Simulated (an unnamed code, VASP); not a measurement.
One calculation of LuHg, two programs

The input POSCAR:

```
LuHg
1.0
    3.6583970000      0.0000000000      0.0000000000
    0.0000000000      3.6583970000      0.0000000000
    0.0000000000      0.0000000000      3.6583970000
Hg Lu
1 1
Direct
    0.0000000000      0.0000000000      0.0000000000
    0.5000000000      0.5000000000      0.5000000000
```

INCAR.step1

```
  ALGO = Normal
  EDIFF = 1E-5
  ENCUT = 660
  GGA = PE
  GGA_COMPAT = False
  ISMEAR = -5
  LASPH = True
  LCHARG = False
  LREAL = False
  LWAVE = True
  NBANDS = 26
  NELM = 120
  PREC = Accurate
  SIGMA = 0.1
```

Contents of INCAR.step2:

```
  ALGO = Normal
  EDIFF = 1E-6
  ENCUT = 660
  GGA_COMPAT = False
  ISIF = 2
  ISMEAR = -5
  ISTART = 1
  LASPH = True
  LCHARG = False
  LMIXTAU = True
  LREAL = False
  LWAVE = False
  METAGGA = R2SCAN
  NBANDS = 26
  NELM = 120
  PREC = Accurate
  SIGMA = 0.1
```

Contents of KPOINTS:

```
k-points
0
Gamma
  8 8 8
```

Input for the unnamed code:

```yaml
crystal:
  lattice:
    - [3.658397, 0.0, 0.0]
    - [0.0, 3.658397, 0.0]
    - [0.0, 0.0, 3.658397]
  atoms:
    - { symbol: Hg, position: [0.0, 0.0, 0.0] }
    - { symbol: Lu, position: [0.5, 0.5, 0.5] }
  symmetry: { tolerance: 0.0003 }
kpoints:
  mp_grid: { grid: [8, 8, 8], shift: [0, 0, 0] }
  band_path:
    path:
      - [0.0, 0.0, 0.0]
      - [0.0, 0.5, 0.0]
      - [0.5, 0.5, 0.0]
      - [0.0, 0.0, 0.0]
      - [0.5, 0.5, 0.5]
      - [0.0, 0.5, 0.0]
      - [0.5, 0.5, 0.5]
      - [0.5, 0.5, 0.0]
    npoints: 20
magnetization:
  spin_polarized: false
scf:
  occupations: { method: tetrahedron }
  lower_state_search: "off"
  max_iter: 200
hamiltonian:
  pseudopotentials: { kind: paw }
  xc: r2scan
basis:
  ecutwfc: 500
  fft_grid_basis: typed
output:
  forces: true
  stress: true
  eigenvalues: true
  bader: true
  populations: true
  elf: true
  write_potential: true
  volumetric_format: npy
  dos:
    e_range: [-12, 8]
    de: 0.05
    projected: { site_lists: { Hg: [Hg], Lu: [Lu] } }
  write_density: true
checkpoint:
  read: saved_state
```

Alike in both runs: task single point; functional r2SCAN; k mesh 8 × 8 × 8; occupations tetrahedron; no spin polarisation.

```csv
,VASP,unnamed code
version,VASP 6.6.1,unnamed code
potentials or method,"VASP PAW PBE potentials, release 64 (Hg, Lu)",PAW plane waves
plane-wave cutoff (eV),660,500
valence electrons in the cell,37,45
```

```csv
,VASP,unnamed code,unnamed code less VASP
pressure (GPa),-2.1,-2.6,-0.52
```

VASP's potentials were made for PBE, not for r2SCAN. The functional is the same, so the differences come from potentials, cutoffs and numerics. VASP's potentials hold 37 valence electrons a cell and the unnamed code's 45, so a difference there can come from the potentials and not from the codes. The unnamed code's warnings: band table not solved further, product built on unsolved table, tetrahedron derivatives may miss energy slope.

Neither program's run includes spin-orbit coupling.

How long it took:

|  | unnamed code | VASP |
| --- | --- | --- |
| wall time | 26 s | not given |
| run on | 1 thread | 1 core |
| processor | Intel Xeon Platinum 8259CL (Skylake/Cascade Lake) | Intel Xeon Platinum 8488C (Sapphire Rapids) |
| launch command | `dft run input.yaml --threads 1 --pin off --max-ram 2560MiB --backend cpu --events-out ev --progress --plain --runs-dir out` | `mpirun -np 1 vasp_std > vasp.out` |

Each run was timed once on a host shared with other jobs, which can slow it. A time includes anything else that the run computed. The unnamed code was a development build. These times show the scale of the cost.
